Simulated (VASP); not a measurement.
# CO2 (I-42d) in VASP: notebook, part 2 of 2

VASP 6.6.1. Earlier steps stand in the parts before.

### 3 Relaxation of the atoms, PBEsol

File INCAR:

```
  ALGO = Normal
  EDIFF = 1E-7
  EDIFFG = -0.005
  ENCUT = 520
  GGA = PS
  GGA_COMPAT = F
  IBRION = 2
  ISIF = 2
  ISMEAR = 0
  LASPH = T
  LCHARG = F
  LREAL = F
  LWAVE = F
  NELM = 120
  NELMIN = 4
  NSW = 80
  PREC = Accurate
  SIGMA = 0.01
```

File KPOINTS:

```
k-points
0
Gamma
  5 5 5
```

File POSCAR:

```
CO2
1.0
   -1.9747270000      1.9747270000      3.0140580000
    1.9747270000     -1.9747270000      3.0140580000
    1.9747270000      1.9747270000     -3.0140580000
C O
2 4
Direct
    0.7500000000      0.2500000000      0.5000000000
    0.0000000000      0.0000000000      0.0000000000
    0.7097980000      0.1250000000      0.0847980000
    0.0402020000      0.6250000000      0.9152020000
    0.3750000000      0.2902020000      0.4152020000
    0.8750000000      0.9597980000      0.5847980000
```

Potentials or basis: VASP PAW PBE potentials, release 64 (C, O).

Command:

```bash
$ cat potpaw_PBE.64/C/POTCAR potpaw_PBE.64/O/POTCAR > POTCAR
$ mpirun -np 1 vasp_std > vasp.out
```

OUTCAR:

```text
EDIFF = 1E-7
   EDIFFG = -0.005
   ENCUT = 520
   GGA = PS
   IBRION = 2
   ISIF = 2
   ISMEAR = 0
   LASPH = T
   LREAL = F
   NELM = 120
   NELMIN = 4
   NSW = 80
   PREC = Accurate

 ion  position               nearest neighbor table
   1  0.750  0.250  0.500-   3 1.40   4 1.40   6 1.40   5 1.40
   2  0.000  0.000  0.000-   3 1.40   5 1.40   6 1.40   4 1.40
   3  0.710  0.125  0.085-   1 1.40   2 1.40
   4  0.040  0.625  0.915-   1 1.40   2 1.40
   5  0.375  0.290  0.415-   2 1.40   1 1.40
   6  0.875  0.960  0.585-   1 1.40   2 1.40

  LATTYP: Found a body centered tetragonal cell.
 ALAT       =     3.9494540000
 C/A-ratio  =     1.5263162959

  Lattice vectors:

 A1 = (  -1.9747270000,   1.9747270000,   3.0140580000)
 A2 = (   1.9747270000,  -1.9747270000,   3.0140580000)
 A3 = (   1.9747270000,   1.9747270000,  -3.0140580000)

Analysis of symmetry for initial positions (statically):
=====================================================================
 Subroutine PRICEL returns:
 Original cell was already a primitive cell.

 Routine SETGRP: Setting up the symmetry group for a
 body centered tetragonal supercell.

 Subroutine GETGRP returns: Found  8 space group operations
[... 156 lines left out ...]
 maximum number of plane-waves:      1307
   NGX = 15   NGY = 15   NGZ = 15

--------------------------------------- Ionic step        1  -------------------------------------------

 number of electron      32.0000003 magnetization

 Free energy of the ion-electron system (eV)
  ---------------------------------------------------
  ext. energy  EPLUGINS =         0.00000000
  ---------------------------------------------------
  free energy    TOTEN  =       -46.09509669 eV

  energy without entropy =      -46.09509669  energy(sigma->0) =      -46.09509669

------------------------ aborting loop because EDIFF is reached ----------------------------------------

  FORCE on cell =-STRESS in cart. coord.  units (eV):
  Direction    XX          YY          ZZ          XY          YZ          ZX
  --------------------------------------------------------------------------------------
  -------------------------------------------------------------------------------------
  Total       -1.2796934     -1.2796934     -1.7864545      0.0000000     -0.0000000      0.0000000
  in kB      -43.6104735    -43.6104735    -60.8803036      0.0000000     -0.0000000      0.0000000
  external PRESSURE =     -49.3670835 kB  Pullay stress =       0.0000000 kB
[... 67 lines left out ...]
--------------------------------------- Ionic step        3  -------------------------------------------

 number of electron      32.0000004 magnetization

 Free energy of the ion-electron system (eV)
  ---------------------------------------------------
  ext. energy  EPLUGINS =         0.00000000
  ---------------------------------------------------
  free energy    TOTEN  =       -46.09638328 eV

  energy without entropy =      -46.09638328  energy(sigma->0) =      -46.09638328

 E-fermi :   2.0839     XC(G=0): -11.3264

 val. band max:        2.0399892686   @ k =  -0.4000   0.4000   0.4000
 cond. band min:       9.6263255879   @ k =   0.0000   0.0000   0.0000
 fundamental gap:      7.5863363193
 Fermi energy:         2.0838889186

 k-point     1 :       0.0000    0.0000    0.0000
  band No.  band energies     occupation
      1     -21.9093      2.00000
      2     -16.7861      2.00000
      3     -16.7861      2.00000
      4     -16.1853      2.00000
      5     -12.5665      2.00000
      6      -7.6257      2.00000
[... 436 lines left out ...]
  FREE ENERGIE OF THE ION-ELECTRON SYSTEM (eV)
  ---------------------------------------------------
  free  energy   TOTEN  =       -46.0963832767 eV

  energy  without entropy=      -46.0963832767  energy(sigma->0) =      -46.09638328

 reached required accuracy - stopping structural energy minimisation
```

CONTCAR:

```text
CO2
   1.00000000000000
    -1.9747269999999999    1.9747269999999999    3.0140579999999999
     1.9747269999999999   -1.9747269999999999    3.0140579999999999
     1.9747269999999999    1.9747269999999999   -3.0140579999999999
  C               O
     2     4
Direct
     0.7500000000000000    0.2500000000000000    0.5000000000000000
     0.0000000000000000    0.0000000000000000    0.0000000000000000
     0.7111521358047362    0.1250000000000000    0.0861521358047362
     0.0388478641952638    0.6250000000000000    0.9138478641952638
     0.3750000000000000    0.2888478641952638    0.4138478641952638
     0.8750000000000000    0.9611521358047362    0.5861521358047362

  0.00000000E+00  0.00000000E+00  0.00000000E+00
  0.00000000E+00  0.00000000E+00  0.00000000E+00
  0.00000000E+00  0.00000000E+00  0.00000000E+00
  0.00000000E+00  0.00000000E+00  0.00000000E+00
  0.00000000E+00  0.00000000E+00  0.00000000E+00
  0.00000000E+00  0.00000000E+00  0.00000000E+00
```

Run time: 33 s. Hardware: 1 thread of Intel Xeon 8481C, shared host; peak memory 0.17 GiB.

Results:

```yaml
Free_energy: -46.0964 eV
Energy_gained_by_relaxing: 0.2 meV/atom
Ionic_steps: 3
Pressure_after_relaxing: -3.9 GPa
Band_gap_on_the_k_mesh: 7.59 eV (least direct gap 8.05 eV)
```

Stress tensor (GPa, compression positive):
```
-3.16  0.00  0.00
 0.00 -3.16  0.00
 0.00  0.00 -5.46
```

The path:
```
step  energy change (eV)  largest force (eV/Å)  pressure (GPa)
   1              0.0000                0.1207           -4.94
   2             -0.0013                0.0106           -3.83
   3             -0.0013                0.0007           -3.93
```

Final structure:
```cif
data_structure
_symmetry_space_group_name_H-M 'P 1'
_symmetry_Int_Tables_number 1
_cell_length_a 4.1090
_cell_length_b 4.1090
_cell_length_c 4.1090
_cell_angle_alpha 122.552
_cell_angle_beta 122.552
_cell_angle_gamma 85.634
_cell_volume 47.01
loop_
_atom_site_label
_atom_site_type_symbol
_atom_site_fract_x
_atom_site_fract_y
_atom_site_fract_z
_atom_site_occupancy
C1 C 0.75000 0.25000 0.50000 1
C2 C 0.00000 0.00000 0.00000 1
O1 O 0.71115 0.12500 0.08615 1
O2 O 0.03885 0.62500 0.91385 1
O3 O 0.37500 0.28885 0.41385 1
O4 O 0.87500 0.96115 0.58615 1
```

Caveat: the PAW data sets were made with another functional, which shifts forces and pressure a little. A k mesh can miss the band edges.
